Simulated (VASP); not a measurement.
# SiC (P1) in VASP: single point with r2SCAN

Aim: the single point of SiC with r2SCAN.

Program: VASP 6.6.1. These are calculated values, not measurements. Logs are shortened: lines on timing, memory, paths and dates and some standing lists are left out, and cuts for length are marked.

## Step 1: The cell of the first run

The typed cell holds 12 atoms: a = 3.080 Å, b = 3.080 Å, c = 15.141 Å, α = 87.67°, β = 85.33°, γ = 60.00°.

## Step 2: Single point, r2SCAN (the part above a cut slid along it)

Contents of POSCAR:

```
SiC
1.0
    2.1781449867     -2.1781449867      0.0000000000
    2.1781449867      0.0000000000     -2.1781449867
    9.5838379416      7.8413219522      8.7125799469
Si C
6 6
Direct
    0.8416800000      0.0000000000      0.3958000000
    0.2416800000      0.3333333333      0.2291333333
    0.4416800000      0.6666666667      0.5624666667
    0.6416800000      1.0000000000      0.8958000000
    0.0416800000      0.3333333333      0.7291333333
    0.6416800000      0.6666666667      0.0624666667
    0.4916800000      0.6666666667      0.4374666667
   -0.1083200000      0.0000000000      0.2708000000
    0.0916800000      0.3333333333      0.6041333333
    0.2916800000      0.6666666667      0.9374666667
   -0.3083200000      0.0000000000      0.7708000000
    0.2916800000      0.3333333333      0.1041333333
```

Contents of INCAR.step1:

```
SYSTEM = SiC
ALGO = Normal
EDIFF = 1E-4
ENCUT = 520
GGA = PE
ISMEAR = 0
LASPH = .True.
LCHARG = .False.
LREAL = .False.
LWAVE = .True.
NBANDS = 36
NELM = 60
PREC = Accurate
SIGMA = 0.05
```

Contents of INCAR.step2:

```
SYSTEM = SiC
ALGO = Normal
EDIFF = 1E-7
ENCUT = 520
ISIF = 2
ISMEAR = 0
ISTART = 1
LASPH = .True.
LCHARG = .True.
LELF = .True.
LMIXTAU = .True.
LREAL = .False.
LVHAR = .True.
LWAVE = .False.
METAGGA = R2SCAN
NBANDS = 36
NELM = 60
PREC = Accurate
SIGMA = 0.05
```

Contents of KPOINTS:

```
k-points
0
Gamma
  10 10 2
  0 0 0
```

Potentials or basis: VASP PAW PBE potentials, release 64 (Si, C).

On the command line:

```sh
cat potpaw_PBE.64/Si/POTCAR potpaw_PBE.64/C/POTCAR > POTCAR
cp INCAR.step1 INCAR
mpirun -np 1 vasp_std > vasp.out
cp INCAR.step2 INCAR
mpirun -np 1 vasp_std > vasp.out
```

OUTCAR:

```text
SYSTEM = SiC
   EDIFF = 1E-7
   ENCUT = 520
   ISIF = 2
   ISMEAR = 0
   ISTART = 1
   LASPH = .True.
   LREAL = .False.
   METAGGA = R2SCAN
   NELM = 60
   PREC = Accurate

 ion  position               nearest neighbor table
   1  0.842  0.000  0.396-   8 1.89   7 1.89   7 1.89   7 1.89   3 3.08   2 3.08   3 3.08   2 3.08
                             3 3.08   2 3.08
   2  0.242  0.333  0.229-  12 1.89   8 1.89   8 1.89   8 1.89   6 3.08   6 3.08   6 3.08   1 3.08
                             1 3.08   1 3.08
   3  0.442  0.667  0.562-   9 1.89   9 1.89   9 1.89   7 1.89   5 3.08   5 3.08   5 3.08   1 3.08
                             1 3.08   1 3.08
   4  0.642  0.000  0.896-  11 1.89  10 1.89  10 1.89  10 1.89   6 2.69   5 3.08   5 3.08   5 3.08

   5  0.042  0.333  0.729-   9 1.89  11 1.89  11 1.89  11 1.89   3 3.08   3 3.08   3 3.08   4 3.08
                             4 3.08   4 3.08
   6  0.642  0.667  0.062-  12 1.89  12 1.89  12 1.89  10 2.25   4 2.69   2 3.08   2 3.08   2 3.08

   7  0.492  0.667  0.437-   3 1.89   1 1.89   1 1.89   1 1.89
   8  0.892  0.000  0.271-   1 1.89   2 1.89   2 1.89   2 1.89
   9  0.092  0.333  0.604-   3 1.89   3 1.89   3 1.89   5 1.89
  10  0.292  0.667  0.937-   4 1.89   4 1.89   4 1.89   6 2.25
  11  0.692  0.000  0.771-   4 1.89   5 1.89   5 1.89   5 1.89
  12  0.292  0.333  0.104-   6 1.89   6 1.89   6 1.89   2 1.89

  LATTYP: Found a base centered monoclinic cell.
 ALAT       =     3.0803621810
 B/A-ratio  =     1.7320508076
 C/A-ratio  =     4.9152822910
 COS(beta)  =    -0.0813788459

  Lattice vectors:

 A1 = (   0.0000000000,   2.1781449867,  -2.1781449867)
 A2 = (  -2.1781449867,   0.0000000000,   2.1781449867)
 A3 = (   9.5838379416,   7.8413219522,   8.7125799469)

Analysis of symmetry for initial positions (statically):
=====================================================================
 Subroutine PRICEL returns:
 Original cell was already a primitive cell.

 Routine SETGRP: Setting up the symmetry group for a
 base centered monoclinic supercell.

 Subroutine GETGRP returns: Found  1 space group operations
 (whereof  1 operations were pure point group operations)
 out of a pool of  4 trial point group operations.

The static configuration has the point symmetry C_1 .

Analysis of symmetry for dynamics (positions and initial velocities):
=====================================================================
 Subroutine PRICEL returns:
 Original cell was already a primitive cell.

 Routine SETGRP: Setting up the symmetry group for a
 base centered monoclinic supercell.

 Subroutine GETGRP returns: Found  1 space group operations
 (whereof  1 operations were pure point group operations)
 out of a pool of  4 trial point group operations.

The dynamic configuration has the point symmetry C_1 .

 Subroutine INISYM returns: Found  1 space group operations
 (whereof  1 operations are pure point group operations),
 and found     1 'primitive' translations

----------------------------------------------------------------------------------------

                                     Primitive cell

  volume of cell :     124.0057

  direct lattice vectors                    reciprocal lattice vectors
     2.178144987 -2.178144987  0.000000000     0.137731878 -0.321374382  0.137731878
     2.178144987  0.000000000 -2.178144987     0.153035420  0.153035420 -0.306070840
     9.583837942  7.841321952  8.712579947     0.038258855  0.038258855  0.038258855

  length of vectors
     3.080362181  3.080362181 15.140849678     0.375794670  0.374858692  0.066266281

  position of ions in fractional coordinates (direct lattice)
     0.841680000  0.000000000  0.395800000
     0.241680000  0.333333333  0.229133333
     0.441680000  0.666666667  0.562466667
     0.641680000  0.000000000  0.895800000
     0.041680000  0.333333333  0.729133333
     0.641680000  0.666666667  0.062466667
     0.491680000  0.666666667  0.437466667
     0.891680000  0.000000000  0.270800000
     0.091680000  0.333333333  0.604133333
     0.291680000  0.666666667  0.937466667
     0.691680000  0.000000000  0.770800000
     0.291680000  0.333333333  0.104133333

  ion indices of the primitive-cell ions
   primitive index   ion index
                 1           1
                 2           2
                 3           3
                 4           4
                 5           5
                 6           6
                 7           7
                 8           8
                 9           9
                10          10
                11          11
                12          12

----------------------------------------------------------------------------------------

 KPOINTS: k-points

Automatic generation of k-mesh.
 Grid dimensions read from file:
 generate k-points for:   10   10    2

 Generating k-lattice:

  Cartesian coordinates                     Fractional coordinates (reciprocal lattice)
     0.013773188 -0.032137438  0.013773188     0.100000000  0.000000000  0.000000000
     0.015303542  0.015303542 -0.030607084     0.000000000  0.100000000  0.000000000
     0.019129428  0.019129428  0.019129428     0.000000000  0.000000000  0.500000000

  Length of vectors
     0.037579467  0.037485869  0.033133140

  Shift w.r.t. Gamma in fractional coordinates (k-lattice)
     0.000000000  0.000000000  0.000000000

 Subroutine IBZKPT returns following result:
 ===========================================

 Found    104 irreducible k-points:

 Following reciprocal coordinates:
            Coordinates               Weight
  0.000000  0.000000  0.000000      1.000000
  0.100000  0.000000  0.000000      2.000000
 -0.100000 -0.100000  0.000000      2.000000
  0.200000  0.000000  0.000000      2.000000
 -0.200000 -0.200000  0.000000      2.000000
  0.300000  0.000000  0.000000      2.000000
[... 16 lines left out ...]
  0.300000  0.400000  0.000000      2.000000
 -0.200000  0.100000 -0.000000      2.000000
 [... further k-points ...]
   k-points           NKPTS =    104   k-points in BZ     NKDIM =    104   number of bands    NBANDS=     36
   number of dos      NEDOS =    301   number of ions     NIONS =     12
   total plane-waves  NPLWV =  69120
   dimension x,y,z NGX =    24 NGY =   24 NGZ =  120
   dimension x,y,z NGXF=    48 NGYF=   48 NGZF=  240
   ions per type =               6   6
   NGX,Y,Z   is equivalent  to a cutoff of  12.95, 12.95, 13.18 a.u.
   NGXF,Y,Z  is equivalent  to a cutoff of  25.91, 25.91, 26.35 a.u.
 SYSTEM =  SiC
   PREC   = accura    normal or accurate (medium, high low for compatibility)
   ISTART =      1    job   : 0-new  1-cont  2-samecut
   ICHARG =      0    charge: 1-file 2-atom 10-const
   ISPIN  =      1    spin polarized calculation?
   LNONCOLLINEAR =      F non collinear calculations
   LSORBIT =      F    spin-orbit coupling
   LASPH  =      T    aspherical Exc in radial PAW
   ENCUT  =  520.0 eV  38.22 Ry    6.18 a.u.   5.73  5.73 28.15*2*pi/ulx,y,z
   NELM   =     60;   NELMIN=  2; NELMDL=  0     # of ELM steps
   EDIFF  = 0.1E-06   stopping-criterion for ELM
   LREAL  =      F    real-space projection
   EDIFFG = 0.1E-05   stopping-criterion for IOM
   NSW    =      0    number of steps for IOM
   IBRION =     -1    ionic relax: 0-MD 1-quasi-New 2-CG
   NFREE  =      0    steps in history (QN), initial steepest desc. (CG)
   ISIF   =      2    stress and relaxation
   ISYM   =      2    0-nonsym 1-usesym 2-fastsym
   POTIM  = 0.5000    time-step for ionic-motion
   TEBEG  =    0.0;   TEEND  =   0.0 temperature during run
   PSTRESS=    0.0 pullay stress
   NELECT =      48.0000    total number of electrons
   NUPDOWN=      -1.0000    fix difference up-down
   EMIN   =  10.00;   EMAX   =-10.00  energy-range for DOS
   EFERMI =   0.00;   METHOD = LEGACY
   ISMEAR =     0;   SIGMA  =   0.05  broadening in eV -4-tet -1-fermi 0-gaus
   EFERMI_NEDOS =   21; number of points for ismear=-14 and -15
   IALGO  =     38    algorithm
   IMIX   =      4    mixing-type and parameters
     AMIX     =   0.40;   BMIX     =  1.00
     AMIX_MAG =   1.60;   BMIX_MAG =  1.00
  volume/ion in A,a.u.               =      10.33        69.74
  Fermi-wavevector in a.u.,A,eV,Ry     =   1.193094  2.254621 19.367534  1.423474
  Thomas-Fermi vector in A             =   2.329117
   LORBIT       =      0    0 simple, 1 ext, 2 COOP (PROOUT), +10 PAW based schemes
   METAGGA = R2SCAN    functional components
   LHFCALC =     F    Hartree Fock is set to
   AEXX    =    0.0000 exact exchange contribution
   IVDW    =     0    specifies the selected vdW correction
   LEPSILON=     F    determine dielectric tensor
   LRPA    =     F    only Hartree local field effects (RPA)
 non-spin polarized calculation
 Gauss-broadening in eV      SIGMA  =   0.05
  energy-cutoff  :      520.00
  volume of cell :      124.01
 maximum number of plane-waves:      3358
   NGX = 11   NGY = 11   NGZ = 57

 number of electron      48.0000002 magnetization

 Free energy of the ion-electron system (eV)
  ---------------------------------------------------
  ext. energy  EPLUGINS =         0.00000000
  ---------------------------------------------------
  free energy    TOTEN  =      -114.03564156 eV

  energy without entropy =     -114.03564156  energy(sigma->0) =     -114.03564156

 E-fermi :   8.6674     XC(G=0): -11.9726

 val. band max:        8.4489256578   @ k =   0.1000   0.0000   0.0000
 cond. band min:       9.3401571902   @ k =   0.5000   0.0000  -0.0000
 fundamental gap:      0.8912315324
 Fermi energy:         8.6674323739

 k-point     1 :       0.0000    0.0000    0.0000
  band No.  band energies     occupation
      1      -8.2022      2.00000
      2      -7.6447      2.00000
      3      -7.5681      2.00000
      4      -6.0830      2.00000
      5      -5.9905      2.00000
      6      -4.5259      2.00000
[... 28 lines left out ...]
     35      16.0095      0.00000
     36      16.0767      0.00000
[... 866 lines left out ...]
      6      -3.5673      2.00000
[... 28 lines left out ...]
     35      16.5413      0.00000
     36      16.7571      0.00000

 [... further k-points ...]

------------------------ aborting loop because EDIFF is reached ----------------------------------------

  FORCE on cell =-STRESS in cart. coord.  units (eV):
  Direction    XX          YY          ZZ          XY          YZ          ZX
  --------------------------------------------------------------------------------------
  -------------------------------------------------------------------------------------
  Total       -5.9506449     -0.4461433      3.5082580      1.7774108      3.4603141     -0.6003633
  in kB      -76.8834774     -5.7642579     45.3273683     22.9644893     44.7079244     -7.7568091
  external PRESSURE =     -12.4401223 kB  Pullay stress =       0.0000000 kB

 VOLUME and BASIS-vectors are now :
 -----------------------------------------------------------------------------
  energy-cutoff  :      520.00
  volume of cell :      124.01
      direct lattice vectors                 reciprocal lattice vectors
     2.178144987 -2.178144987  0.000000000     0.137731878 -0.321374382  0.137731878
     2.178144987  0.000000000 -2.178144987     0.153035420  0.153035420 -0.306070840
     9.583837942  7.841321952  8.712579947     0.038258855  0.038258855  0.038258855

 POSITION                                       TOTAL-FORCE (eV/Angst)
 -----------------------------------------------------------------------------------
      5.62658      1.27029      3.44844         0.035527      0.063211      0.056847
      3.44844      1.27029      1.27029         0.018197      0.142291      0.371135
      7.80473      3.44844      3.44844         0.044920      0.052861      0.052145
      9.98287      5.62658      7.80473         0.038443      0.090797     -0.419796
      7.80473      5.62658      5.62658         0.029157      0.068115      0.052342
      3.44844     -0.90785     -0.90785        -1.209431      0.758998     -0.349836
      6.71566      2.35937      2.35937        -0.050459     -0.054863     -0.047105
      4.53751      0.18122      2.35937        -0.049515     -0.016665     -0.050914
      6.71566      4.53751      4.53751        -0.034969     -0.069909     -0.055626
     11.07195      6.71566      6.71566         1.153617     -0.844972     -0.403563
      8.89380      4.53751      6.71566         0.036978     -0.232642     -0.104976
      2.35937      0.18122      0.18122        -0.012466      0.042779      0.899347
 -----------------------------------------------------------------------------------
    total drift:                               -0.001199     -0.000438     -0.001223

  FREE ENERGIE OF THE ION-ELECTRON SYSTEM (eV)
  ---------------------------------------------------
  free  energy   TOTEN  =      -114.0356415626 eV

  energy  without entropy=     -114.0356415626  energy(sigma->0) =     -114.03564156
```

It took 16 min on 1 thread of AMD EPYC 9R45 (Zen 5), shared host; peak memory 0.45 GiB.

Results:

```yaml
Free_energy: -114.0356 eV
Pressure: -1.2 GPa
Largest_force: 1.486 eV/Å
Band_gap_on_the_k_mesh: 0.89 eV (least direct gap 1.51 eV)
```

Forces in eV/Å, atoms in the order of the input:
```
Si   0.036  0.063  0.057
Si   0.018  0.142  0.371
Si   0.045  0.053  0.052
Si   0.038  0.091 -0.420
Si   0.029  0.068  0.052
Si  -1.209  0.759 -0.350
C   -0.050 -0.055 -0.047
C   -0.050 -0.017 -0.051
C   -0.035 -0.070 -0.056
C    1.154 -0.845 -0.404
C    0.037 -0.233 -0.105
C   -0.012  0.043  0.899
```

Levels at points of the mesh, in eV from the valence-band top:
| k point | band 22 | band 23 | band 24 | band 25 | band 26 | band 27 |
| --- | --- | --- | --- | --- | --- | --- |
| (0.00, 0.00, 0.00) | -0.47 | -0.38 | -0.01 | 4.89 | 5.60 | 5.87 |
| (0.50, 0.00, 0.00) | -2.17 | -1.64 | -0.62 | 0.89 | 2.33 | 2.54 |
| (0.50, 0.50, 0.00) | -2.03 | -1.69 | -1.41 | 1.56 | 2.18 | 2.99 |
| (0.00, 0.50, 0.00) | -1.94 | -1.70 | -1.10 | 1.36 | 2.23 | 3.02 |
| (0.00, 0.00, 0.50) | -0.51 | -0.40 | -0.32 | 4.94 | 5.62 | 5.80 |
| (0.50, 0.00, 0.50) | -1.94 | -1.67 | -0.64 | 1.03 | 1.71 | 3.23 |
| (0.50, 0.50, 0.50) | -2.13 | -1.68 | -1.54 | 1.76 | 2.15 | 2.76 |
| (0.00, 0.50, 0.50) | -2.08 | -1.62 | -1.37 | 1.74 | 1.93 | 2.69 |

Caveat: the cell differs from its parent crystal (the part above a cut slid along it); the stress differs along the axes, from -8 to 5 GPa; the PAW data sets were made with another functional, which shifts forces and pressure a little. A k mesh can miss the band edges.
